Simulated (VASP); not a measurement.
# MgO (Fm-3m) in VASP: a series of runs, part 2 of 2

VASP 6.6.1.

### 4 Single point, r2SCAN

This run uses another cell than the first one, of 9.29 Å³/atom.

The input, POSCAR:

```
MgO
1.0
    0.0000000000      2.1021683829      2.1021683829
    2.1021683829      0.0000000000      2.1021683829
    2.1021683829      2.1021683829      0.0000000000
Mg O
1 1
Direct
    0.0000000000      0.0000000000      0.0000000000
    0.5000000000      0.5000000000      0.5000000000
```

The input, INCAR.step1:

```
SYSTEM = MgO
  PREC = Accurate
  ENCUT = 660
  ISMEAR = 0
  SIGMA = 0.02
  LREAL = .FALSE.
  LASPH = .TRUE.
  NELM = 120
  NBANDS = 11
  GGA = PE
  ALGO = Normal
  EDIFF = 1E-5
  LWAVE = .TRUE.
  LCHARG = .FALSE.
  GGA_COMPAT = .FALSE.
```

The input, INCAR.step2:

```
SYSTEM = MgO
  PREC = Accurate
  ENCUT = 660
  EDIFF = 1E-6
  ISMEAR = 0
  SIGMA = 0.02
  LREAL = .FALSE.
  LASPH = .TRUE.
  NELM = 120
  ALGO = Normal
  ISIF = 2
  LWAVE = .FALSE.
  LCHARG = .TRUE.
  METAGGA = R2SCAN
  LMIXTAU = .TRUE.
  LELF = .TRUE.
  LVHAR = .TRUE.
  NBANDS = 11
  ISTART = 1
  GGA_COMPAT = .FALSE.
```

The input, KPOINTS:

```
Automatic mesh
0
G
  10 10 10
  0 0 0
```

Potentials or basis: VASP PAW PBE potentials, release 64 (Mg, O).

On the command line:

```
$ cat potpaw_PBE.64/Mg/POTCAR potpaw_PBE.64/O/POTCAR > POTCAR
$ cp INCAR.step1 INCAR
$ mpirun -np 1 vasp_std > vasp.out
$ cp INCAR.step2 INCAR
$ mpirun -np 1 vasp_std > vasp.out
```

OUTCAR:

```text
SYSTEM = MgO
   PREC = Accurate
   ENCUT = 660
   EDIFF = 1E-6
   ISMEAR = 0
   LREAL = .FALSE.
   LASPH = .TRUE.
   NELM = 120
   ISIF = 2
   METAGGA = R2SCAN
   ISTART = 1

 ion  position               nearest neighbor table
   1  0.000  0.000  0.000-   2 2.10   2 2.10   2 2.10   2 2.10   2 2.10   2 2.10
   2  0.500  0.500  0.500-   1 2.10   1 2.10   1 2.10   1 2.10   1 2.10   1 2.10

  LATTYP: Found a face centered cubic cell.
 ALAT       =     4.2043367658

  Lattice vectors:

 A1 = (   0.0000000000,   2.1021683829,   2.1021683829)
 A2 = (   2.1021683829,   0.0000000000,   2.1021683829)
 A3 = (   2.1021683829,   2.1021683829,   0.0000000000)
[... 515 lines left out ...]
      9      22.5855      0.00000
     10      29.1730      0.00000
     11      31.4046      0.00000

 [... further k-points ...]
[... 5 lines left out ...]
  --------------------------------------------------------------------------------------
  -------------------------------------------------------------------------------------
  Total       -0.1668526     -0.1668526     -0.1668526      0.0000000     -0.0000000      0.0000000
  in kB      -14.3883565    -14.3883565    -14.3883565      0.0000000     -0.0000000      0.0000000
  external PRESSURE =     -14.3883565 kB  Pullay stress =       0.0000000 kB

 VOLUME and BASIS-vectors are now :
 -----------------------------------------------------------------------------
  energy-cutoff  :      660.00
  volume of cell :       18.58
      direct lattice vectors                 reciprocal lattice vectors
     0.000000000  2.102168383  2.102168383    -0.237849643  0.237849643  0.237849643
     2.102168383  0.000000000  2.102168383     0.237849643 -0.237849643  0.237849643
     2.102168383  2.102168383  0.000000000     0.237849643  0.237849643 -0.237849643

 POSITION                                       TOTAL-FORCE (eV/Angst)
 -----------------------------------------------------------------------------------
      0.00000      0.00000      0.00000         0.000000     -0.000000      0.000000
      2.10217      2.10217      2.10217        -0.000000      0.000000     -0.000000
 -----------------------------------------------------------------------------------
    total drift:                                0.000000      0.000000      0.000000

  FREE ENERGIE OF THE ION-ELECTRON SYSTEM (eV)
  ---------------------------------------------------
  free  energy   TOTEN  =       -16.1674829844 eV

  energy  without entropy=      -16.1674829844  energy(sigma->0) =      -16.16748298
```

OUTCAR.step1:

```text
SYSTEM = MgO
   PREC = Accurate
   ENCUT = 660
   ISMEAR = 0
   LREAL = .FALSE.
   LASPH = .TRUE.
[... 558 lines left out ...]
      0.00000      0.00000      0.00000        -0.000000     -0.000000     -0.000000
      2.10217      2.10217      2.10217         0.000000      0.000000      0.000000
 -----------------------------------------------------------------------------------
    total drift:                                0.000000      0.000000      0.000000

  FREE ENERGIE OF THE ION-ELECTRON SYSTEM (eV)
  ---------------------------------------------------
  free  energy   TOTEN  =       -11.9085045910 eV

  energy  without entropy=      -11.9085045910  energy(sigma->0) =      -11.90850459
```

OSZICAR.step1:

```text
N       E                     dE             d eps       ncg     rms          rms(c)
DAV:   1     0.205804007113E+02    0.20580E+02   -0.52292E+03  1154   0.793E+02
DAV:   2    -0.126798832779E+02   -0.33260E+02   -0.32090E+02  1206   0.153E+02
DAV:   3    -0.134650518430E+02   -0.78517E+00   -0.78446E+00  1272   0.210E+01
DAV:   4    -0.134670697571E+02   -0.20179E-02   -0.20179E-02  1121   0.119E+00
DAV:   5    -0.134670760838E+02   -0.63267E-05   -0.63267E-05  1220   0.668E-02    0.721E+00
DAV:   6    -0.119267280068E+02    0.15403E+01   -0.87022E+00  1079   0.163E+01    0.222E+00
DAV:   7    -0.119142077119E+02    0.12520E-01   -0.54866E-02  1124   0.215E+00    0.135E+00
DAV:   8    -0.119089258361E+02    0.52819E-02   -0.28281E-02  1085   0.191E+00    0.241E-01
DAV:   9    -0.119085369454E+02    0.38889E-03   -0.58042E-04  1157   0.169E-01    0.137E-01
DAV:  10    -0.119085038576E+02    0.33088E-04   -0.56356E-04  1151   0.177E-01    0.958E-03
DAV:  11    -0.119085045910E+02   -0.73340E-06   -0.28338E-06   628   0.151E-02
   1 F= -.11908505E+02 E0= -.11908505E+02  d E =-.226525E-30
```

Wall time 1.7 min (1 thread of Intel Xeon 8481C, shared host); peak memory 0.17 GiB.

Results:

| Item | Value |
| --- | --- |
| Free energy | -16.1675 eV |
| Pressure | -1.4 GPa |
| Band gap on the k mesh | 5.66 eV |

Caveat: the PAW data sets were made with another functional, which shifts forces and pressure a little.

### 5 Summary

```tsv
potentials or basis	cell	cutoff (eV)	gap on the mesh (eV)	pressure (GPa)
VASP PAW PBE potentials, release 64 (Mg_sv, O)	a = 2.912 Å, angles 60.0°, 2 atoms	920	6.35	12.3
VASP PAW PBE potentials, release 64 (Mg_sv, O)	a = 2.881 Å, angles 60.0°, 2 atoms	920	6.71	19.7
VASP PAW PBE potentials, release 64 (Mg, O)	a = 2.973 Å, angles 60.0°, 2 atoms	660	5.66	-1.4
```

Alike in all rows: task single point; level r2SCAN; no spin polarisation; k mesh 10 × 10 × 10; smearing gaussian 0.02 eV.

Caveats: the PAW data sets were made with another functional, which shifts forces and pressure a little; the cell stands under pressure (at least some runs).

Total energies depend on the potentials used, so only differences within one code and one set of settings carry meaning.
